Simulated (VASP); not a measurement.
# Cr (Im-3m) in VASP: single point with r2SCAN

Aim: the single point of Cr with r2SCAN.

Program: VASP 6.6.1. These are calculated values, not measurements. Logs are shortened: lines on timing, memory, paths and dates and some standing lists are left out, and cuts for length are marked.

**1. The cell of the first run**

It takes space group Im-3m (No. 229, cubic). The conventional cell has a = 3.001 Å, b = 3.001 Å, c = 3.001 Å, α = 90.00°, β = 90.00°, γ = 90.00°. Within 3.4 Å of Cr (site symmetry m-3m) lie 14 Cr at 2.60 to 3.00 Å.

**2. Single point, r2SCAN**

File POSCAR:

```
Cr
1.0
   -1.5004000000      1.5004000000      1.5004000000
    1.5004000000     -1.5004000000      1.5004000000
    1.5004000000      1.5004000000     -1.5004000000
Cr
1
Direct
    0.0000000000      0.0000000000      0.0000000000
```

File INCAR.step1:

```
SYSTEM = Cr
PREC = Accurate
ENCUT = 550
ISMEAR = -1
SIGMA = 0.1
LREAL = .False.
LASPH = .True.
NELM = 120
NBANDS = 12
GGA = PE
ALGO = Normal
EDIFF = 1E-5
LWAVE = .True.
LCHARG = .False.
GGA_COMPAT = .False.
```

File INCAR.step2:

```
SYSTEM = Cr
PREC = Accurate
ENCUT = 550
EDIFF = 1E-6
ISMEAR = -1
SIGMA = 0.1
LREAL = .False.
LASPH = .True.
NELM = 120
ALGO = Normal
ISIF = 2
LWAVE = .False.
LCHARG = .False.
METAGGA = R2SCAN
LMIXTAU = .True.
NBANDS = 12
ISTART = 1
GGA_COMPAT = .False.
```

File KPOINTS:

```
regular mesh
0
Gamma
  16 16 16
  0 0 0
```

Potentials or basis: VASP PAW PBE potentials, release 64 (Cr_pv).

Command:

```sh
cat potpaw_PBE.64/Cr_pv/POTCAR > POTCAR
cp INCAR.step1 INCAR
mpirun -np 1 vasp_std > vasp.out
cp INCAR.step2 INCAR
mpirun -np 1 vasp_std > vasp.out
```

OUTCAR:

```text
SYSTEM = Cr
   PREC = Accurate
   ENCUT = 550
   EDIFF = 1E-6
   ISMEAR = -1
   LREAL = .False.
   LASPH = .True.
   NELM = 120
   ISIF = 2
   METAGGA = R2SCAN
   ISTART = 1

 ion  position               nearest neighbor table
   1  0.000  0.000  0.000-

  LATTYP: Found a body centered cubic cell.
 ALAT       =     3.0008000000

  Lattice vectors:

 A1 = (  -1.5004000000,   1.5004000000,   1.5004000000)
 A2 = (   1.5004000000,  -1.5004000000,   1.5004000000)
 A3 = (   1.5004000000,   1.5004000000,  -1.5004000000)

Analysis of symmetry for initial positions (statically):
=====================================================================
 Subroutine PRICEL returns:
 Original cell was already a primitive cell.

 Routine SETGRP: Setting up the symmetry group for a
 body centered cubic supercell.

 Subroutine GETGRP returns: Found 48 space group operations
 (whereof 48 operations were pure point group operations)
 out of a pool of 48 trial point group operations.

The static configuration has the point symmetry O_h .

Analysis of symmetry for dynamics (positions and initial velocities):
=====================================================================
 Subroutine PRICEL returns:
 Original cell was already a primitive cell.

 Routine SETGRP: Setting up the symmetry group for a
 body centered cubic supercell.

 Subroutine GETGRP returns: Found 48 space group operations
 (whereof 48 operations were pure point group operations)
 out of a pool of 48 trial point group operations.

The dynamic configuration has the point symmetry O_h .

 Subroutine INISYM returns: Found 48 space group operations
 (whereof 48 operations are pure point group operations),
 and found     1 'primitive' translations

----------------------------------------------------------------------------------------

                                     Primitive cell

  volume of cell :      13.5108

  direct lattice vectors                    reciprocal lattice vectors
    -1.500400000  1.500400000  1.500400000     0.000000000  0.333244468  0.333244468
     1.500400000 -1.500400000  1.500400000     0.333244468  0.000000000  0.333244468
     1.500400000  1.500400000 -1.500400000     0.333244468  0.333244468  0.000000000

  length of vectors
     2.598769032  2.598769032  2.598769032     0.471278846  0.471278846  0.471278846

  position of ions in fractional coordinates (direct lattice)
[... 76 lines left out ...]
   NELM   =    120;   NELMIN=  2; NELMDL=  0     # of ELM steps
   EDIFF  = 0.1E-05   stopping-criterion for ELM
   LREAL  =      F    real-space projection
   EDIFFG = 0.1E-04   stopping-criterion for IOM
   NSW    =      0    number of steps for IOM
   IBRION =     -1    ionic relax: 0-MD 1-quasi-New 2-CG
   NFREE  =      0    steps in history (QN), initial steepest desc. (CG)
   ISIF   =      2    stress and relaxation
   ISYM   =      2    0-nonsym 1-usesym 2-fastsym
   POTIM  = 0.5000    time-step for ionic-motion
   TEBEG  =    0.0;   TEEND  =   0.0 temperature during run
   PSTRESS=    0.0 pullay stress
   NELECT =      12.0000    total number of electrons
   NUPDOWN=      -1.0000    fix difference up-down
   EMIN   =  10.00;   EMAX   =-10.00  energy-range for DOS
   EFERMI =   0.00;   METHOD = LEGACY
   ISMEAR =    -1;   SIGMA  =   0.10  broadening in eV -4-tet -1-fermi 0-gaus
   EFERMI_NEDOS =   21; number of points for ismear=-14 and -15
   IALGO  =     38    algorithm
   IMIX   =      4    mixing-type and parameters
     AMIX     =   0.40;   BMIX     =  1.00
     AMIX_MAG =   1.60;   BMIX_MAG =  1.00
  volume/ion in A,a.u.               =      13.51        91.18
  Fermi-wavevector in a.u.,A,eV,Ry     =   1.573650  2.973768 33.693126  2.476375
  Thomas-Fermi vector in A             =   2.674903
   LORBIT       =      0    0 simple, 1 ext, 2 COOP (PROOUT), +10 PAW based schemes
   METAGGA = R2SCAN    functional components
   LHFCALC =     F    Hartree Fock is set to
   AEXX    =    0.0000 exact exchange contribution
   IVDW    =     0    specifies the selected vdW correction
   LEPSILON=     F    determine dielectric tensor
   LRPA    =     F    only Hartree local field effects (RPA)
 non-spin polarized calculation
  energy-cutoff  :      550.00
  volume of cell :       13.51
 maximum number of plane-waves:       420
   NGX =  9   NGY =  9   NGZ =  9

 number of electron      11.9999990 magnetization

 Free energy of the ion-electron system (eV)
  ---------------------------------------------------
  ext. energy  EPLUGINS =         0.00000000
  ---------------------------------------------------
  free energy    TOTEN  =       -14.55648554 eV

  energy without entropy =      -14.53384422  energy(sigma->0) =      -14.54516488

 E-fermi :   8.7883     XC(G=0): -13.9844

 val. band max:        8.7824217154   @ k =  -0.1875   0.2500   0.1250
 cond. band min:       8.8168469308   @ k =  -0.1875   0.1875   0.0625
 fundamental gap:      0.0344252154
 Fermi energy:         8.7883024159

 k-point     1 :       0.0000    0.0000    0.0000
  band No.  band energies     occupation
      1     -35.7141      2.00000
      2     -35.7141      2.00000
      3     -35.7141      2.00000
      4       1.0067      2.00000
      5       8.0262      1.99902
      6       8.0262      1.99902
      7       8.0262      1.99902
      8      10.0294      0.00001
      9      10.0294      0.00001
     10      11.7779      0.00000
     11      30.6981      0.00000
     12      30.6981      0.00000
[... 331 lines left out ...]
 k-point    24 :       0.2500    0.1875    0.0000
  band No.  band energies     occupation
      1     -36.1650      2.00000
      2     -35.8982      2.00000
      3     -35.7619      2.00000
      4       5.1545      2.00000
      5       6.9404      2.00000
      6       7.3085      2.00000
      7       9.6470      0.00037
      8      10.3015      0.00000
      9      11.3638      0.00000
     10      11.8289      0.00000
     11      21.2157      0.00000
     12      22.9423      0.00000

 [... further k-points ...]
[... 5 lines left out ...]
  --------------------------------------------------------------------------------------
  -------------------------------------------------------------------------------------
  Total       -2.8163406     -2.8163406     -2.8163406      0.0000000      0.0000000     -0.0000000
  in kB     -333.9754931   -333.9754931   -333.9754931      0.0000000      0.0000000     -0.0000000
  external PRESSURE =    -333.9754931 kB  Pullay stress =       0.0000000 kB

 VOLUME and BASIS-vectors are now :
 -----------------------------------------------------------------------------
  energy-cutoff  :      550.00
  volume of cell :       13.51
      direct lattice vectors                 reciprocal lattice vectors
    -1.500400000  1.500400000  1.500400000     0.000000000  0.333244468  0.333244468
     1.500400000 -1.500400000  1.500400000     0.333244468  0.000000000  0.333244468
     1.500400000  1.500400000 -1.500400000     0.333244468  0.333244468  0.000000000

 POSITION                                       TOTAL-FORCE (eV/Angst)
 -----------------------------------------------------------------------------------
      0.00000      0.00000      0.00000         0.000000      0.000000      0.000000
 -----------------------------------------------------------------------------------
    total drift:                                0.000000     -0.000000      0.000000

  FREE ENERGIE OF THE ION-ELECTRON SYSTEM (eV)
  ---------------------------------------------------
  free  energy   TOTEN  =       -14.5564855421 eV

  energy  without entropy=      -14.5338442191  energy(sigma->0) =      -14.54516488
```

OUTCAR.step1:

```text
SYSTEM = Cr
   PREC = Accurate
   ENCUT = 550
   ISMEAR = -1
   LREAL = .False.
   LASPH = .True.
[... 576 lines left out ...]
 -----------------------------------------------------------------------------------
      0.00000      0.00000      0.00000         0.000000     -0.000000      0.000000
 -----------------------------------------------------------------------------------
    total drift:                                0.000000     -0.000000      0.000000

  FREE ENERGIE OF THE ION-ELECTRON SYSTEM (eV)
  ---------------------------------------------------
  free  energy   TOTEN  =        -9.3234747986 eV

  energy  without entropy=       -9.2956892661  energy(sigma->0) =       -9.30958203
```

Run time: 2.8 min. Hardware: 1 thread of Intel Xeon 8259CL, shared host; peak memory 0.15 GiB.

What came out:

```yaml
Free_energy: -14.5565 eV
Pressure: -33.4 GPa
Band_gap_on_the_k_mesh: zero (band 6 reaches 10.80 eV, above the bottom of band 7 at 8.03 eV)
```

Caveat: the PAW data sets were made with another functional, which shifts forces and pressure a little; the run has no spin polarisation. Spin polarisation is off, so any magnetic state and its effect on volume and gap are missing.
